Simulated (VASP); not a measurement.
# Sn2TeO3 (I4/mmm) in VASP: notebook, part 2 of 2

VASP 6.6.1. Earlier steps stand in the parts before.

**3. Single point, PBE**

This run uses another cell than the first one, of 20.37 Å³/atom.

Input file INCAR:

```
PREC     = Accurate       # precision mode
ENCUT    = 600            # plane-wave cutoff, eV
EDIFF    = 1E-6           # SCF threshold, eV
ISMEAR   = 0              # smearing method
SIGMA    = 0.15           # smearing width, eV
LREAL    = F              # projectors in reciprocal space
LASPH    = T              # aspherical terms in the spheres
NELM     = 120            # most SCF steps
ALGO     = Normal         # electronic algorithm
ISIF     = 2              # what is computed and relaxed
LWAVE    = F              # write WAVECAR
LCHARG   = F              # write CHGCAR
GGA      = PE             # functional
NBANDS   = 35             # bands
GGA_COMPAT= F
```

Input file KPOINTS:

```
regular mesh
0
Gamma
  3 3 3
```

Input file POSCAR:

```
Sn2TeO3
1.0
   -2.7808061887      2.7808061887      3.9514189562
    2.7808061887     -2.7808061887      3.9514189562
    2.7808061887      2.7808061887     -3.9514189562
Sn Te O
2 1 3
Direct
    0.5000000000      0.0000000000      0.5000000000
    0.0000000000      0.5000000000      0.5000000000
    0.5000000000      0.5000000000      0.0000000000
    0.7500000000      0.2500000000      0.5000000000
    0.2500000000      0.7500000000      0.5000000000
    0.0000000000      0.0000000000      0.0000000000
```

Potentials or basis: VASP PAW PBE potentials, release 64 (Sn_d, Te, O).

On the command line:

```bash
> cat potpaw_PBE.64/Sn_d/POTCAR potpaw_PBE.64/Te/POTCAR potpaw_PBE.64/O/POTCAR > POTCAR
> mpirun -np 1 vasp_std > vasp.out
```

OUTCAR:

```text
PREC = Accurate
   ENCUT = 600
   EDIFF = 1E-6
   ISMEAR = 0
   LREAL = F
   LASPH = T
   NELM = 120
   ISIF = 2
   GGA = PE

 ion  position               nearest neighbor table
   1  0.500  0.000  0.500-   4 1.98   5 1.98   3 2.78   6 2.78   3 2.78   6 2.78
   2  0.000  0.500  0.500-   4 1.98   5 1.98   3 2.78   6 2.78   6 2.78   3 2.78
   3  0.500  0.500  0.000-   1 2.78   2 2.78   1 2.78   2 2.78
   4  0.750  0.250  0.500-   1 1.98   2 1.98
   5  0.250  0.750  0.500-   1 1.98   2 1.98
   6  0.000  0.000  0.000-   1 2.78   2 2.78   2 2.78   1 2.78

  LATTYP: Found a body centered tetragonal cell.
 ALAT       =     5.5616123774
 C/A-ratio  =     1.4209616521

  Lattice vectors:

 A1 = (  -2.7808061887,   2.7808061887,   3.9514189562)
 A2 = (   2.7808061887,  -2.7808061887,   3.9514189562)
 A3 = (   2.7808061887,   2.7808061887,  -3.9514189562)

Analysis of symmetry for initial positions (statically):
=====================================================================
 Subroutine PRICEL returns:
 Original cell was already a primitive cell.

 Routine SETGRP: Setting up the symmetry group for a
 body centered tetragonal supercell.

 Subroutine GETGRP returns: Found 16 space group operations
 (whereof 16 operations were pure point group operations)
 out of a pool of 16 trial point group operations.

The static configuration has the point symmetry D_4h.

Analysis of symmetry for dynamics (positions and initial velocities):
=====================================================================
 Subroutine PRICEL returns:
 Original cell was already a primitive cell.

 Routine SETGRP: Setting up the symmetry group for a
 body centered tetragonal supercell.

 Subroutine GETGRP returns: Found 16 space group operations
 (whereof 16 operations were pure point group operations)
 out of a pool of 16 trial point group operations.

The dynamic configuration has the point symmetry D_4h.

 Subroutine INISYM returns: Found 16 space group operations
 (whereof 16 operations are pure point group operations),
 and found     1 'primitive' translations

----------------------------------------------------------------------------------------

                                     Primitive cell

  volume of cell :     122.2234

  direct lattice vectors                    reciprocal lattice vectors
    -2.780806189  2.780806189  3.951418956     0.000000000  0.179803973  0.126536823
     2.780806189 -2.780806189  3.951418956     0.179803973  0.000000000  0.126536823
     2.780806189  2.780806189 -3.951418956     0.179803973  0.179803973  0.000000000

  length of vectors
     5.574897119  5.574897119  5.574897119     0.219865950  0.219865950  0.254281217

  position of ions in fractional coordinates (direct lattice)
     0.500000000  0.000000000  0.500000000
     0.000000000  0.500000000  0.500000000
     0.500000000  0.500000000  0.000000000
     0.750000000  0.250000000  0.500000000
     0.250000000  0.750000000  0.500000000
     0.000000000  0.000000000  0.000000000

  ion indices of the primitive-cell ions
   primitive index   ion index
                 1           1
                 2           2
                 3           3
[... 26 lines left out ...]
 ===========================================

 Found      6 irreducible k-points:

 Following reciprocal coordinates:
            Coordinates               Weight
  0.000000  0.000000  0.000000      1.000000
  0.333333  0.000000  0.000000      8.000000
  0.333333  0.333333  0.000000      8.000000
 -0.333333  0.333333  0.000000      4.000000
 -0.333333  0.333333  0.333333      4.000000
 -0.333333 -0.333333  0.333333      2.000000
   k-points           NKPTS =      6   k-points in BZ     NKDIM =      6   number of bands    NBANDS=     35
   number of dos      NEDOS =    301   number of ions     NIONS =      6
   total plane-waves  NPLWV = 110592
   dimension x,y,z NGX =    48 NGY =   48 NGZ =   48
   dimension x,y,z NGXF=    96 NGYF=   96 NGZF=   96
   ions per type =               2   1   3
   NGX,Y,Z   is equivalent  to a cutoff of  14.31, 14.31, 14.31 a.u.
   NGXF,Y,Z  is equivalent  to a cutoff of  28.63, 28.63, 28.63 a.u.
 SYSTEM =  unknown system
   PREC   = accura    normal or accurate (medium, high low for compatibility)
   ISTART =      0    job   : 0-new  1-cont  2-samecut
   ICHARG =      2    charge: 1-file 2-atom 10-const
   ISPIN  =      1    spin polarized calculation?
   LNONCOLLINEAR =      F non collinear calculations
   LSORBIT =      F    spin-orbit coupling
   LASPH  =      T    aspherical Exc in radial PAW
   ENCUT  =  600.0 eV  44.10 Ry    6.64 a.u.  11.13 11.13 11.13*2*pi/ulx,y,z
   NELM   =    120;   NELMIN=  2; NELMDL= -5     # of ELM steps
   EDIFF  = 0.1E-05   stopping-criterion for ELM
   LREAL  =      F    real-space projection
   EDIFFG = 0.1E-04   stopping-criterion for IOM
   NSW    =      0    number of steps for IOM
   IBRION =     -1    ionic relax: 0-MD 1-quasi-New 2-CG
   NFREE  =      0    steps in history (QN), initial steepest desc. (CG)
   ISIF   =      2    stress and relaxation
   ISYM   =      2    0-nonsym 1-usesym 2-fastsym
   POTIM  = 0.5000    time-step for ionic-motion
   TEBEG  =    0.0;   TEEND  =   0.0 temperature during run
   PSTRESS=    0.0 pullay stress
   NELECT =      52.0000    total number of electrons
   NUPDOWN=      -1.0000    fix difference up-down
   EMIN   =  10.00;   EMAX   =-10.00  energy-range for DOS
   EFERMI =   0.00;   METHOD = LEGACY
   ISMEAR =     0;   SIGMA  =   0.15  broadening in eV -4-tet -1-fermi 0-gaus
   EFERMI_NEDOS =   21; number of points for ismear=-14 and -15
   IALGO  =     38    algorithm
   IMIX   =      4    mixing-type and parameters
     AMIX     =   0.40;   BMIX     =  1.00
     AMIX_MAG =   1.60;   BMIX_MAG =  1.00
  volume/ion in A,a.u.               =      20.37       137.47
  Fermi-wavevector in a.u.,A,eV,Ry     =   1.231283  2.326787 20.627209  1.516057
  Thomas-Fermi vector in A             =   2.366098
   LORBIT       =      0    0 simple, 1 ext, 2 COOP (PROOUT), +10 PAW based schemes
   GGA     = PE    functional components
   LHFCALC =     F    Hartree Fock is set to
   AEXX    =    0.0000 exact exchange contribution
   IVDW    =     0    specifies the selected vdW correction
   LEPSILON=     F    determine dielectric tensor
   LRPA    =     F    only Hartree local field effects (RPA)
 non-spin polarized calculation
 Gauss-broadening in eV      SIGMA  =   0.15
  energy-cutoff  :      600.00
  volume of cell :      122.22
 maximum number of plane-waves:      4095
 NGX is ok and might be reduce to    48

 number of electron      52.0000005 magnetization

 Free energy of the ion-electron system (eV)
  ---------------------------------------------------
  ext. energy  EPLUGINS =         0.00000000
  ---------------------------------------------------
  free energy    TOTEN  =       -27.38055474 eV

  energy without entropy =      -27.32623851  energy(sigma->0) =      -27.35339663

 E-fermi :   4.1610     XC(G=0):  -9.4241

 val. band max:        4.0709840947   @ k =   0.0000   0.0000   0.0000
 cond. band min:       4.1670578459   @ k =  -0.3333   0.3333   0.3333
 fundamental gap:      0.0960737512
 Fermi energy:         4.1609701586

 k-point     1 :       0.0000    0.0000    0.0000
  band No.  band energies     occupation
      1     -18.0273      2.00000
      2     -17.5003      2.00000
      3     -17.4884      2.00000
      4     -17.4611      2.00000
      5     -17.4129      2.00000
      6     -17.4114      2.00000
[... 217 lines left out ...]
     34      12.4996      0.00000
     35      13.6356      0.00000

------------------------ aborting loop because EDIFF is reached ----------------------------------------

  FORCE on cell =-STRESS in cart. coord.  units (eV):
  Direction    XX          YY          ZZ          XY          YZ          ZX
  --------------------------------------------------------------------------------------
  -------------------------------------------------------------------------------------
  Total       -0.1064175     -0.1064175      0.9138191      0.0000000      0.0000000      0.0000000
  in kB       -1.3949832     -1.3949832     11.9788821      0.0000000      0.0000000      0.0000000
  external PRESSURE =       3.0629719 kB  Pullay stress =       0.0000000 kB

 VOLUME and BASIS-vectors are now :
 -----------------------------------------------------------------------------
  energy-cutoff  :      600.00
  volume of cell :      122.22
      direct lattice vectors                 reciprocal lattice vectors
    -2.780806189  2.780806189  3.951418956     0.000000000  0.179803973  0.126536823
     2.780806189 -2.780806189  3.951418956     0.179803973  0.000000000  0.126536823
     2.780806189  2.780806189 -3.951418956     0.179803973  0.179803973  0.000000000

 POSITION                                       TOTAL-FORCE (eV/Angst)
 -----------------------------------------------------------------------------------
      0.00000      2.78081      0.00000         0.000000      0.000000      0.000000
      2.78081      0.00000      0.00000         0.000000      0.000000      0.000000
      0.00000      0.00000      3.95142         0.000000      0.000000      0.000000
     -0.00000      2.78081      1.97571         0.000000     -0.000000      0.000000
      2.78081     -0.00000      1.97571        -0.000000      0.000000     -0.000000
      0.00000      0.00000      0.00000         0.000000      0.000000      0.000000
 -----------------------------------------------------------------------------------
    total drift:                               -0.000000     -0.000000      0.000000

  FREE ENERGIE OF THE ION-ELECTRON SYSTEM (eV)
  ---------------------------------------------------
  free  energy   TOTEN  =       -27.3805547423 eV

  energy  without entropy=      -27.3262385081  energy(sigma->0) =      -27.35339663
```

Wall time 48 s (1 thread of Intel Xeon Platinum 8259CL at 2.50GHz (Skylake/Cascade Lake), shared host); peak memory 0.33 GiB.

Results:

| Quantity | Value |
| --- | --- |
| Free energy | -27.3806 eV |
| Pressure | 0.3 GPa |
| Band gap on the k mesh | zero (bands 26 and 27 overlap by 0.23 eV) |

Stress tensor (GPa, compression positive):
```
-0.14  0.00  0.00
 0.00 -0.14  0.00
 0.00  0.00  1.20
```

Levels at points of the mesh, in eV from the Fermi level:
```csv
k point,band 22,band 23,band 24,band 25,band 26,band 27,band 28,band 29,band 30,band 31
"(0.00, 0.00, 0.00)",-2.23,-2.23,-0.90,-0.81,-0.81,-0.09,2.26,5.19,5.50,5.50
```

Caveat: the k points lie up to 0.46 Å⁻¹ apart; semilocal functionals underestimate gaps, and a narrow one can read as zero; spin-orbit coupling is left out, which moves the levels of the heavy elements.

The gap in the log of VASP goes by the Fermi energy; the results here count the filled bands.